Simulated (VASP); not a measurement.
# BaTiO3 (Pm-3m) in VASP: a series of runs

The runs below take BaTiO3 through electric field gradients, with PBE.

All numbers are computed with VASP 6.6.1; they aren't measurements. Logs are shortened: lines on timing, memory, paths and dates and some standing lists are left out, and cuts for length are marked.

## Step 1: The cell of the first run

Symmetry: Pm-3m, No. 221, cubic system. Conventional cell: a = 4.007 Å, b = 4.007 Å, c = 4.007 Å, α = 90.00°, β = 90.00°, γ = 90.00°. Ba (site symmetry m-3m) has 12 O at 2.83 Å and 8 Ti at 3.47 Å within 3.7 Å. Ti (site symmetry m-3m) has 6 O at 2.00 Å within 2.7 Å. Within 2.7 Å of O (site symmetry 4/mmm) lie 2 Ti at 2.00 Å.

## Step 2: Electric field gradients, PBE

INCAR reads:

```
SYSTEM = BaTiO3
PREC = Accurate ; ENCUT = 520
EDIFF = 1E-8 ; ISMEAR = -1
SIGMA = 0.05 ; LREAL = .FALSE.
LASPH = .TRUE. ; NELM = 120
ALGO = Normal ; ISIF = 2
LWAVE = .FALSE. ; LCHARG = .FALSE.
GGA = PE ; LEFG = .TRUE.
NBANDS = 28 ; GGA_COMPAT = .FALSE.
```

KPOINTS reads:

```
Automatic mesh
0
G
  9 9 9
  0 0 0
```

POSCAR reads:

```
BaTiO3
1.0
    4.0073000000      0.0000000000      0.0000000000
    0.0000000000      4.0073000000      0.0000000000
    0.0000000000      0.0000000000      4.0073000000
Ba Ti O
1 1 3
Direct
    0.5000000000      0.5000000000      0.5000000000
    0.0000000000      0.0000000000      0.0000000000
    0.5000000000      0.0000000000      0.0000000000
    0.0000000000      0.5000000000      0.0000000000
    0.0000000000      0.0000000000      0.5000000000
```

Potentials or basis: VASP PAW PBE potentials, release 64 (Ba_sv, Ti_sv, O).

Launch:

```
cat potpaw_PBE.64/Ba_sv/POTCAR potpaw_PBE.64/Ti_sv/POTCAR potpaw_PBE.64/O/POTCAR > POTCAR
mpirun -np 1 vasp_std > vasp.out
```

OUTCAR:

```text
SYSTEM = BaTiO3
   PREC = Accurate
   ENCUT = 520
   EDIFF = 1E-8
   ISMEAR = -1
   LREAL = .FALSE.
   LASPH = .TRUE.
   NELM = 120
   ISIF = 2
   GGA = PE

 ion  position               nearest neighbor table
   1  0.500  0.500  0.500-   3 2.83   4 2.83   5 2.83   3 2.83   4 2.83   3 2.83   5 2.83   3 2.83
                             4 2.83   5 2.83   4 2.83   5 2.83   2 3.47   2 3.47   2 3.47   2 3.47
   2  0.000  0.000  0.000-   3 2.00   4 2.00   5 2.00   5 2.00   4 2.00   3 2.00   1 3.47   1 3.47
                             1 3.47   1 3.47   1 3.47   1 3.47   1 3.47   1 3.47
   3  0.500  0.000  0.000-   2 2.00   2 2.00   1 2.83   1 2.83   1 2.83   1 2.83
   4  0.000  0.500  0.000-   2 2.00   2 2.00   1 2.83   1 2.83   1 2.83   1 2.83
   5  0.000  0.000  0.500-   2 2.00   2 2.00   1 2.83   1 2.83   1 2.83   1 2.83

  LATTYP: Found a simple cubic cell.
 ALAT       =     4.0073000000

  Lattice vectors:

 A1 = (   4.0073000000,   0.0000000000,   0.0000000000)
 A2 = (   0.0000000000,   4.0073000000,   0.0000000000)
 A3 = (   0.0000000000,   0.0000000000,   4.0073000000)

Analysis of symmetry for initial positions (statically):
=====================================================================
 Subroutine PRICEL returns:
 Original cell was already a primitive cell.

 Routine SETGRP: Setting up the symmetry group for a
 simple cubic supercell.

 Subroutine GETGRP returns: Found 48 space group operations
 (whereof 48 operations were pure point group operations)
 out of a pool of 48 trial point group operations.

The static configuration has the point symmetry O_h .

Analysis of symmetry for dynamics (positions and initial velocities):
=====================================================================
 Subroutine PRICEL returns:
 Original cell was already a primitive cell.

 Routine SETGRP: Setting up the symmetry group for a
 simple cubic supercell.

 Subroutine GETGRP returns: Found 48 space group operations
 (whereof 48 operations were pure point group operations)
 out of a pool of 48 trial point group operations.

The dynamic configuration has the point symmetry O_h .

 Subroutine INISYM returns: Found 48 space group operations
 (whereof 48 operations are pure point group operations),
 and found     1 'primitive' translations

----------------------------------------------------------------------------------------

                                     Primitive cell

  volume of cell :      64.3510

  direct lattice vectors                    reciprocal lattice vectors
     4.007300000  0.000000000  0.000000000     0.249544581  0.000000000  0.000000000
     0.000000000  4.007300000  0.000000000     0.000000000  0.249544581  0.000000000
     0.000000000  0.000000000  4.007300000     0.000000000  0.000000000  0.249544581

  length of vectors
     4.007300000  4.007300000  4.007300000     0.249544581  0.249544581  0.249544581

  position of ions in fractional coordinates (direct lattice)
     0.500000000  0.500000000  0.500000000
     0.000000000  0.000000000  0.000000000
     0.500000000  0.000000000  0.000000000
     0.000000000  0.500000000  0.000000000
     0.000000000  0.000000000  0.500000000

  ion indices of the primitive-cell ions
   primitive index   ion index
                 1           1
                 2           2
                 3           3
                 4           4
                 5           5

----------------------------------------------------------------------------------------

 KPOINTS: Automatic mesh

Automatic generation of k-mesh.
 Grid dimensions read from file:
 generate k-points for:    9    9    9

 Generating k-lattice:

  Cartesian coordinates                     Fractional coordinates (reciprocal lattice)
     0.027727176  0.000000000  0.000000000     0.111111111  0.000000000  0.000000000
     0.000000000  0.027727176  0.000000000     0.000000000  0.111111111  0.000000000
     0.000000000  0.000000000  0.027727176     0.000000000  0.000000000  0.111111111

[... 50 lines left out ...]
   ISPIN  =      1    spin polarized calculation?
   LNONCOLLINEAR =      F non collinear calculations
   LSORBIT =      F    spin-orbit coupling
   LASPH  =      T    aspherical Exc in radial PAW
   ENCUT  =  520.0 eV  38.22 Ry    6.18 a.u.   7.45  7.45  7.45*2*pi/ulx,y,z
   NELM   =    120;   NELMIN=  2; NELMDL= -5     # of ELM steps
   EDIFF  = 0.1E-07   stopping-criterion for ELM
   LREAL  =      F    real-space projection
   EDIFFG = 0.1E-06   stopping-criterion for IOM
   NSW    =      0    number of steps for IOM
   IBRION =     -1    ionic relax: 0-MD 1-quasi-New 2-CG
   NFREE  =      0    steps in history (QN), initial steepest desc. (CG)
   ISIF   =      2    stress and relaxation
   ISYM   =      2    0-nonsym 1-usesym 2-fastsym
   POTIM  = 0.5000    time-step for ionic-motion
   TEBEG  =    0.0;   TEEND  =   0.0 temperature during run
   PSTRESS=    0.0 pullay stress
   NELECT =      40.0000    total number of electrons
   NUPDOWN=      -1.0000    fix difference up-down
   EMIN   =  10.00;   EMAX   =-10.00  energy-range for DOS
   EFERMI =   0.00;   METHOD = LEGACY
   ISMEAR =    -1;   SIGMA  =   0.05  broadening in eV -4-tet -1-fermi 0-gaus
   EFERMI_NEDOS =   21; number of points for ismear=-14 and -15
   IALGO  =     38    algorithm
   IMIX   =      4    mixing-type and parameters
     AMIX     =   0.40;   BMIX     =  1.00
     AMIX_MAG =   1.60;   BMIX_MAG =  1.00
  volume/ion in A,a.u.               =      12.87        86.85
  Fermi-wavevector in a.u.,A,eV,Ry     =   1.397150  2.640230 26.558947  1.952028
  Thomas-Fermi vector in A             =   2.520434
   LORBIT       =      0    0 simple, 1 ext, 2 COOP (PROOUT), +10 PAW based schemes
   GGA     = PE    functional components
   LHFCALC =     F    Hartree Fock is set to
   AEXX    =    0.0000 exact exchange contribution
   IVDW    =     0    specifies the selected vdW correction
   LEPSILON=     F    determine dielectric tensor
   LRPA    =     F    only Hartree local field effects (RPA)
 non-spin polarized calculation
  energy-cutoff  :      520.00
  volume of cell :       64.35
 maximum number of plane-waves:      1755
 NGX is ok and might be reduce to    30

 number of electron      39.9999976 magnetization

 Free energy of the ion-electron system (eV)
  ---------------------------------------------------
  ext. energy  EPLUGINS =         0.00000000
  ---------------------------------------------------
  free energy    TOTEN  =       -39.97215703 eV

  energy without entropy =      -39.97215702  energy(sigma->0) =      -39.97215703

 E-fermi :   4.6933     XC(G=0): -11.2412

 val. band max:        3.7697051638   @ k =   0.4444   0.4444   0.4444
 cond. band min:       5.5442232484   @ k =   0.0000   0.0000   0.0000
 fundamental gap:      1.7745180846
 Fermi energy:         4.6933289084

 k-point     1 :       0.0000    0.0000    0.0000
  band No.  band energies     occupation
      1     -52.8465      2.00000
      2     -29.0555      2.00000
      3     -29.0555      2.00000
      4     -29.0555      2.00000
      5     -21.0157      2.00000
      6     -13.0786      2.00000
[... 733 lines left out ...]
     27      11.9992      0.00000
     28      12.6610      0.00000

 [... further k-points ...]

------------------------ aborting loop because EDIFF is reached ----------------------------------------

  FORCE on cell =-STRESS in cart. coord.  units (eV):
  Direction    XX          YY          ZZ          XY          YZ          ZX
  --------------------------------------------------------------------------------------
  -------------------------------------------------------------------------------------
  Total        1.3053414      1.3053414      1.3053414     -0.0000000     -0.0000000     -0.0000000
  in kB       32.4996822     32.4996822     32.4996822     -0.0000000     -0.0000000     -0.0000000
  external PRESSURE =      32.4996822 kB  Pullay stress =       0.0000000 kB

 VOLUME and BASIS-vectors are now :
 -----------------------------------------------------------------------------
  energy-cutoff  :      520.00
  volume of cell :       64.35
      direct lattice vectors                 reciprocal lattice vectors
     4.007300000  0.000000000  0.000000000     0.249544581  0.000000000  0.000000000
     0.000000000  4.007300000  0.000000000     0.000000000  0.249544581  0.000000000
     0.000000000  0.000000000  4.007300000     0.000000000  0.000000000  0.249544581

 POSITION                                       TOTAL-FORCE (eV/Angst)
 -----------------------------------------------------------------------------------
      2.00365      2.00365      2.00365         0.000000      0.000000      0.000000
      0.00000      0.00000      0.00000         0.000000      0.000000      0.000000
      2.00365      0.00000      0.00000         0.000000      0.000000      0.000000
      0.00000      2.00365      0.00000         0.000000      0.000000      0.000000
      0.00000      0.00000      2.00365         0.000000      0.000000      0.000000
 -----------------------------------------------------------------------------------
    total drift:                                0.000000     -0.000000      0.000000

  FREE ENERGIE OF THE ION-ELECTRON SYSTEM (eV)
  ---------------------------------------------------
  free  energy   TOTEN  =       -39.9721570272 eV

  energy  without entropy=      -39.9721570250  energy(sigma->0) =      -39.97215703

 Electric field gradients (V/A^2)
---------------------------------------------------------------------
 ion       V_xx      V_yy      V_zz      V_xy      V_xz      V_yz
---------------------------------------------------------------------
   1      -0.000    -0.000     0.000    -0.000    -0.000    -0.000
   2      -0.000    -0.000     0.000    -0.000    -0.000     0.000
   3      25.179   -12.589   -12.589     0.000     0.000     0.000
   4     -12.589    25.179   -12.589     0.000    -0.000    -0.000
   5     -12.589   -12.589    25.179    -0.000    -0.000     0.000
---------------------------------------------------------------------

 Electric field gradients after diagonalization (V/A^2)
 (convention: |V_zz| > |V_xx| > |V_yy|)
----------------------------------------------------------------------
 ion       V_xx      V_yy      V_zz     asymmetry (V_yy - V_xx)/ V_zz
----------------------------------------------------------------------
   1       0.000    -0.000    -0.000       1.295
   2      -0.000    -0.000     0.000       0.009
   3     -12.589   -12.589    25.179       0.000
   4     -12.589   -12.589    25.179       0.000
   5     -12.589   -12.589    25.179       0.000
----------------------------------------------------------------------

           NMR quadrupolar parameters

 Cq : quadrupolar parameter    Cq=e*Q*V_zz/h
 eta: asymmetry parameters     (V_yy - V_xx)/ V_zz
 Q  : nuclear electric quadrupole moment in mb (millibarn)
----------------------------------------------------------------------
 ion       Cq(MHz)       eta       Q (mb)
----------------------------------------------------------------------
   1      -0.000       1.295       1.000
   2       0.000       0.009       1.000
   3       0.061       0.000       1.000
   4       0.061       0.000       1.000
   5       0.061       0.000       1.000
----------------------------------------------------------------------
```

Wall time 53 s (1 thread of Intel Xeon (Emerald Rapids), shared host); peak memory 0.21 GiB.

What came out:

* Free energy: -39.9722 eV
* Pressure: 3.2 GPa
* Band gap on the k mesh: 1.77 eV (least direct gap 1.89 eV)
* Largest electric field gradient by atom: Ba +0.0; Ti -0.0; O +25.2 V/Å²

Electric field gradients, principal values (V/Å²):
| atom | least | middle | greatest (by size) |
| --- | --- | --- | --- |
| 1 Ba | 0.000 | 0.000 | 0.000 |
| 2 Ti | 0.000 | 0.000 | 0.000 |
| 3 O | -12.589 | -12.589 | 25.179 |
| 4 O | -12.589 | -12.589 | 25.179 |
| 5 O | -12.589 | -12.589 | 25.179 |

Caveat: the cell stands under pressure; without QUAD_EFG the Cq values of the log hold for a quadrupole moment of 1 mb, not for the nuclei; spin-orbit coupling is left out, which moves the levels of the heavy elements; an odd mesh through Γ misses points on the zone boundary, where band edges can lie.

## Step 3: Electric field gradients, PBE

INCAR reads:

```
ALGO = Normal
EDIFF = 1E-8
ENCUT = 520
GGA = PE
GGA_COMPAT = False
ISIF = 2
ISMEAR = -1
LASPH = True
LCHARG = False
LEFG = True
LREAL = False
LWAVE = False
NBANDS = 28
NELM = 120
PREC = Accurate
SIGMA = 0.05
```

KPOINTS reads:

```
k-points
0
Gamma
  9 9 9
```

POSCAR is that of step 2.

Potentials or basis: VASP PAW PBE potentials, release 64 (Ba_sv, Ti_sv, O).

Launch:

```
cat potpaw_PBE.64/Ba_sv/POTCAR potpaw_PBE.64/Ti_sv/POTCAR potpaw_PBE.64/O/POTCAR > POTCAR
mpirun -np 1 vasp_std > vasp.out
```

OUTCAR:

```text
EDIFF = 1E-8
   ENCUT = 520
   GGA = PE
   ISIF = 2
   ISMEAR = -1
   LASPH = True
   LREAL = False
   NELM = 120
   PREC = Accurate

 ion  position               nearest neighbor table
   1  0.500  0.500  0.500-   3 2.83   4 2.83   5 2.83   3 2.83   4 2.83   3 2.83   5 2.83   3 2.83
                             4 2.83   5 2.83   4 2.83   5 2.83   2 3.47   2 3.47   2 3.47   2 3.47
   2  0.000  0.000  0.000-   3 2.00   4 2.00   5 2.00   5 2.00   4 2.00   3 2.00   1 3.47   1 3.47
                             1 3.47   1 3.47   1 3.47   1 3.47   1 3.47   1 3.47
   3  0.500  0.000  0.000-   2 2.00   2 2.00   1 2.83   1 2.83   1 2.83   1 2.83
   4  0.000  0.500  0.000-   2 2.00   2 2.00   1 2.83   1 2.83   1 2.83   1 2.83
   5  0.000  0.000  0.500-   2 2.00   2 2.00   1 2.83   1 2.83   1 2.83   1 2.83

  LATTYP: Found a simple cubic cell.
 ALAT       =     4.0073000000

  Lattice vectors:

 A1 = (   4.0073000000,   0.0000000000,   0.0000000000)
 A2 = (   0.0000000000,   4.0073000000,   0.0000000000)
 A3 = (   0.0000000000,   0.0000000000,   4.0073000000)

Analysis of symmetry for initial positions (statically):
=====================================================================
 Subroutine PRICEL returns:
 Original cell was already a primitive cell.
[... 956 lines left out ...]
    total drift:                                0.000000     -0.000000      0.000000

  FREE ENERGIE OF THE ION-ELECTRON SYSTEM (eV)
  ---------------------------------------------------
  free  energy   TOTEN  =       -39.9721570272 eV

  energy  without entropy=      -39.9721570250  energy(sigma->0) =      -39.97215703

 Electric field gradients (V/A^2)
---------------------------------------------------------------------
 ion       V_xx      V_yy      V_zz      V_xy      V_xz      V_yz
---------------------------------------------------------------------
   1      -0.000    -0.000     0.000    -0.000    -0.000    -0.000
   2      -0.000    -0.000     0.000    -0.000    -0.000     0.000
   3      25.179   -12.589   -12.589     0.000     0.000     0.000
   4     -12.589    25.179   -12.589     0.000    -0.000    -0.000
   5     -12.589   -12.589    25.179    -0.000    -0.000     0.000
---------------------------------------------------------------------

 Electric field gradients after diagonalization (V/A^2)
 (convention: |V_zz| > |V_xx| > |V_yy|)
----------------------------------------------------------------------
 ion       V_xx      V_yy      V_zz     asymmetry (V_yy - V_xx)/ V_zz
----------------------------------------------------------------------
   1       0.000    -0.000    -0.000       1.295
   2      -0.000    -0.000     0.000       0.009
   3     -12.589   -12.589    25.179       0.000
   4     -12.589   -12.589    25.179       0.000
   5     -12.589   -12.589    25.179       0.000
----------------------------------------------------------------------

           NMR quadrupolar parameters

 Cq : quadrupolar parameter    Cq=e*Q*V_zz/h
 eta: asymmetry parameters     (V_yy - V_xx)/ V_zz
 Q  : nuclear electric quadrupole moment in mb (millibarn)
----------------------------------------------------------------------
 ion       Cq(MHz)       eta       Q (mb)
----------------------------------------------------------------------
   1      -0.000       1.295       1.000
   2       0.000       0.009       1.000
   3       0.061       0.000       1.000
   4       0.061       0.000       1.000
   5       0.061       0.000       1.000
----------------------------------------------------------------------
```

OSZICAR:

```text
N       E                     dE             d eps       ncg     rms          rms(c)
DAV:   1     0.430222324857E+03    0.43022E+03   -0.20527E+04  1960   0.151E+03
DAV:   2    -0.800542624626E+01   -0.43823E+03   -0.41712E+03  2256   0.416E+02
DAV:   3    -0.489027911281E+02   -0.40897E+02   -0.40503E+02  2280   0.133E+02
DAV:   4    -0.509623811187E+02   -0.20596E+01   -0.20554E+01  3068   0.265E+01
DAV:   5    -0.509994722878E+02   -0.37091E-01   -0.37076E-01  2468   0.334E+00    0.228E+01
DAV:   6    -0.401684226316E+02    0.10831E+02   -0.57588E+01  2764   0.659E+01    0.975E+00
DAV:   7    -0.401235167572E+02    0.44906E-01   -0.98082E+00  2584   0.226E+01    0.654E+00
DAV:   8    -0.399623968794E+02    0.16112E+00   -0.68834E-01  2432   0.708E+00    0.338E+00
DAV:   9    -0.400011424537E+02   -0.38746E-01   -0.32176E-01  2772   0.476E+00    0.155E+00
DAV:  10    -0.399750445671E+02    0.26098E-01   -0.15279E-01  2188   0.407E+00    0.459E-01
DAV:  11    -0.399721913292E+02    0.28532E-02   -0.14934E-02  2568   0.797E-01    0.140E-01
DAV:  12    -0.399725575201E+02   -0.36619E-03   -0.23290E-03  2684   0.445E-01    0.172E-01
DAV:  13    -0.399721534175E+02    0.40410E-03   -0.12158E-03  2536   0.356E-01    0.183E-02
DAV:  14    -0.399721569406E+02   -0.35230E-05   -0.37145E-05  2448   0.410E-02    0.901E-03
DAV:  15    -0.399721580382E+02   -0.10976E-05   -0.50638E-06  2628   0.188E-02    0.940E-03
DAV:  16    -0.399721569556E+02    0.10826E-05   -0.42658E-06  2292   0.211E-02    0.132E-03
DAV:  17    -0.399721570214E+02   -0.65788E-07   -0.11837E-07  2452   0.226E-03    0.909E-04
DAV:  18    -0.399721570272E+02   -0.57707E-08   -0.93744E-09  1716   0.856E-04
   1 F= -.39972157E+02 E0= -.39972157E+02  d E =-.219373E-08
```

Wall time 59 s (1 thread of Intel Xeon (Emerald Rapids), shared host); peak memory 0.21 GiB.

Results:

```
Free energy                             : -39.9722 eV
Pressure                                : 3.2 GPa
Band gap on the k mesh                  : 1.77 eV (least direct gap 1.89 eV)
Largest electric field gradient by atom : Ba +0.0; Ti -0.0; O +25.2 V/Å²
```

Levels at points of the mesh, in eV from the valence-band top:
```
           k point  band 16  band 17  band 18  band 19  band 20  band 21  band 22  band 23  band 24  band 25
(0.00, 0.00, 0.00)    -1.05    -1.05    -0.11    -0.11    -0.11     1.77     1.77     1.77     3.91     3.91
```

Electric field gradients, principal values (V/Å²):
```csv
atom,least,middle,greatest (by size)
1 Ba,0.000,0.000,0.000
2 Ti,0.000,0.000,0.000
3 O,-12.589,-12.589,25.179
4 O,-12.589,-12.589,25.179
5 O,-12.589,-12.589,25.179
```

Caveat: the cell stands under pressure; without QUAD_EFG the Cq values of the log hold for a quadrupole moment of 1 mb, not for the nuclei; spin-orbit coupling is left out, which moves the levels of the heavy elements; an odd mesh through Γ misses points on the zone boundary, where band edges can lie. As with any semilocal functional, this PBE gap is likely too small.
